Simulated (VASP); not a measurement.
Set up this calculation in VASP 6.6.1, as the native input.

| Quantity | Value |
| --- | --- |
| Task | single point |
| Functional | PBE |
| Potentials or basis | VASP PAW PBE potentials, release 64 (Cs_sv, Cl) |
| Cutoff | 500 eV |
| k mesh | 6 × 6 × 6 |
| Occupations | gaussian, width 0.02 eV |
| Spin | no spin polarisation |
| Dipole correction | no |
| Further INCAR settings | ALGO = Normal; EDIFF = 1e-06; NBANDS = 15 |

The structure of CsCl lies in POSCAR:

```
CsCl
1.0
    0.0000000000      3.2305534251      3.2305534251
    3.2305534251      0.0000000000      3.2305534251
    3.2305534251      3.2305534251      0.0000000000
Cs Cl
1 1
Direct
    0.0000000000      0.0000000000      0.0000000000
    0.5000000000      0.5000000000      0.5000000000
```

This cell differs from its parent crystal: Na replaced by Cs, lengths x 1.175, strained.

These files were run (other wordings do the same):

INCAR

```
  ALGO = Normal
  EDIFF = 1E-6
  ENCUT = 500
  GGA = PE
  GGA_COMPAT = False
  ISIF = 2
  ISMEAR = 0
  LASPH = True
  LCHARG = True
  LELF = True
  LREAL = False
  LVHAR = True
  LWAVE = False
  NBANDS = 15
  NELM = 120
  PREC = Accurate
  SIGMA = 0.02
```

KPOINTS

```
k-points
0
Gamma
  6 6 6
```

Potentials or basis: VASP PAW PBE potentials, release 64 (Cs_sv, Cl).

Run with:

```bash
$ cat potpaw_PBE.64/Cs_sv/POTCAR potpaw_PBE.64/Cl/POTCAR > POTCAR
$ mpirun -np 1 vasp_std > vasp.out
```

Results of the run:

```
Pressure               : 6.8 GPa
Band gap on the k mesh : 4.89 eV
```

Caveat: the cell differs from its parent crystal (Na replaced by Cs, lengths x 1.175, strained); the cell stands under pressure; spin-orbit coupling is left out, which moves the levels of the heavy elements.

Wall time 16 s on 1 thread of Intel(R) Xeon(R) Platinum 8488C (Sapphire Rapids), with other jobs on the host, peak memory 0.2 GiB.
